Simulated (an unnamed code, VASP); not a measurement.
## MoS2: VASP beside the unnamed code

The input INCAR:

```
PREC     = Accurate       # precision mode
ENCUT    = 400            # plane-wave cutoff, eV
EDIFF    = 1E-6           # SCF threshold, eV
ISMEAR   = 0              # smearing method
SIGMA    = 0.04           # smearing width, eV
LREAL    = False          # projectors in reciprocal space
LASPH    = True           # aspherical terms in the spheres
NELM     = 120            # most SCF steps
ALGO     = Normal         # electronic algorithm
ISIF     = 2              # what is computed and relaxed
LWAVE    = False          # write WAVECAR
LCHARG   = False          # write CHGCAR
LDIPOL   = True         
IDIPOL   = 3            
DIPOL    = 0.5 0.5 0.645
GGA      = CA             # functional
NBANDS   = 20             # bands
GGA_COMPAT= False        
NELMDL   = -8
```

KPOINTS

```
regular mesh
0
Gamma
  12 12 1
```

POSCAR

```
MoS2
1.0
    3.1200743888      0.0000000000      0.0000000000
   -1.5600371944      2.7020636824      0.0000000000
    0.0000000000      0.0000000000     24.9031778538
S Mo
2 1
Direct
    0.6666666667      0.3333333333      0.5824420739
    0.6666666667      0.3333333333      0.7081307476
    0.0000000000      1.0000000000      0.6457163587
```

Input for the unnamed code:

```yaml
crystal:
  lattice:
    - [3.1200743888, 0.0, 0.0]
    - [-1.5600371944, 2.7020636824, 0.0]
    - [0.0, 0.0, 24.9031778538]
  atoms:
    - { symbol: S, position: [0.6666666667, 0.3333333333, 0.5824420739] }
    - { symbol: Mo, position: [0.0, 1.0, 0.6457163587] }
    - { symbol: S, position: [0.6666666667, 0.3333333333, 0.7081307476] }
basis:
  ecutwfc: 420
kpoints:
  mp_grid: { grid: [12, 12, 1] }
hamiltonian:
  xc: lda
  pseudopotentials: { kind: paw, paw: { folder: soft_1 } }
scf:
  occupations: { method: gaussian, width: 0.04 }
  n_extra_bands: 7
  max_iter: 160
output:
  forces: true
  eigenvalues: true
efield:
  axis: 3
  dipole_correction: true
```

Alike in both runs: task single point; functional LDA; k mesh 12 × 12 × 1; occupations gaussian, width 0.04 eV; no spin polarisation.

|  | VASP | unnamed code |
| --- | --- | --- |
| version | VASP 6.6.1 | unnamed code |
| potentials or method | VASP PAW LDA potentials, release 64 (S, Mo_sv), cutoff 400 eV | scalar-relativistic, plane waves, PAW |
| valence electrons in the cell | 26 | 26 |

```csv
,VASP,unnamed code,unnamed code less VASP
gap on the k mesh at the Fermi level (eV),1.89,1.88,-0.007
least direct gap on the mesh (eV),1.89,1.88,-0.007
rms of the force components (eV/Å),0.173,0.177,+0.0043
```

The unnamed code warns that its potentials were made for another functional, while VASP's fit it. LDA's correlation is that of Perdew and Zunger in VASP and of Perdew and Wang (1992) in the unnamed code.

Time and hardware:

|  | VASP | unnamed code |
| --- | --- | --- |
| wall time | not given | 4 s |
| run on | 1 core | 2 threads |
| processor | Intel Xeon Platinum 8488C (Sapphire Rapids) | Intel Xeon Platinum 8488C (Sapphire Rapids) |
| launch command | `mpirun -np 1 vasp_std > vasp.out` | `dft run input.yaml --threads 2 --pin off --max-ram 5120MiB --backend cpu --events-out ev --progress --plain --runs-dir out` |

Each run was timed once on a host shared with other jobs, which can slow it. A run may also have computed things that aren't shown. The unnamed code was a development build.
